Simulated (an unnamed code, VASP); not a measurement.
One calculation of Sn, two programs

File POSCAR:

```
Sn
1.0
    0.0000000000      3.2840539893      3.2840539893
    3.2840539893      0.0000000000      3.2840539893
    3.2840539893      3.2840539893      0.0000000000
Sn
2
Direct
    0.5000000000      0.5000000000      0.5000000000
    0.7500000000      0.7500000000      0.7500000000
```

Contents of INCAR.step1:

```
SYSTEM = Sn
ALGO = Normal ; EDIFF = 1E-4
ENCUT = 520 ; GGA = PE
ISMEAR = 1 ; LASPH = .TRUE.
LCHARG = .FALSE. ; LREAL = .FALSE.
LWAVE = .TRUE. ; NBANDS = 21
NELM = 100 ; PREC = Accurate
SIGMA = 0.2
```

File INCAR.step2:

```
SYSTEM = Sn
ALGO = Normal ; EDIFF = 1E-6
ENCUT = 520 ; ISIF = 2
ISMEAR = 1 ; ISTART = 1
LASPH = .TRUE. ; LCHARG = .FALSE.
LMIXTAU = .TRUE. ; LREAL = .FALSE.
LWAVE = .FALSE. ; METAGGA = R2SCAN
NBANDS = 21 ; NELM = 100
PREC = Accurate ; SIGMA = 0.2
```

File KPOINTS:

```
k-points
0
G
  8 8 8
  0 0 0
```

Input for the unnamed code:

```yaml
crystal:
  lattice:
    - [0.0, 3.2840539893, 3.2840539893]
    - [3.2840539893, 0.0, 3.2840539893]
    - [3.2840539893, 3.2840539893, 0.0]
  atoms:
    - { symbol: Sn, position: [0.5, 0.5, 0.5] }
    - { symbol: Sn, position: [0.75, 0.75, 0.75] }
hamiltonian:
  xc: r2scan
  pseudopotentials:
    kind: paw
    paw:
      Sn: "pseudopotentials/Sn.paw"
basis:
  ecutwfc: 500
  fft_grid_basis: typed
kpoints:
  mp_grid: { grid: [8, 8, 8], shift: [0, 0, 0] }
magnetization:
  spin_polarized: false
scf:
  occupations: { method: methfessel_paxton, width: 0.2 }
  lower_state_search: "off"
output:
  stress: true
```

Alike in both runs: task single point; functional r2SCAN; k mesh 8 × 8 × 8; occupations methfessel-paxton of order 1, width 0.2 eV; no spin polarisation.

|  | VASP | unnamed code |
| --- | --- | --- |
| version | VASP 6.6.1 | unnamed code |
| potentials or method | VASP PAW PBE potentials, release 64 (Sn_d) | plane waves (500 eV) with PAW, scalar-relativistic |
| plane-wave cutoff (eV) | 520 | 500 |
| valence electrons in the cell | 28 | 28 |

```tsv
	VASP	unnamed code	unnamed code less VASP
pressure (GPa)	-0.1	0.0	+0.03
```

VASP's potentials were made for PBE, not for r2SCAN.

Run times:

|  | unnamed code | VASP |
| --- | --- | --- |
| wall time | 3.2 s | not given |
| run on | 2 threads | 1 core |
| processor | Arm Neoverse V1 | Intel Xeon Platinum 8259CL (Skylake/Cascade Lake) |
| launch command | `dft run input.yaml --threads 2 --pin off --max-ram 5120MiB --backend cpu --events-out ev --progress --plain --runs-dir out` | `mpirun -np 1 vasp_std > vasp.out` |

Each run was timed once on a host shared with other jobs, which can slow it. A time includes anything else that the run computed. The unnamed code was a development build. These times show the scale of the cost.
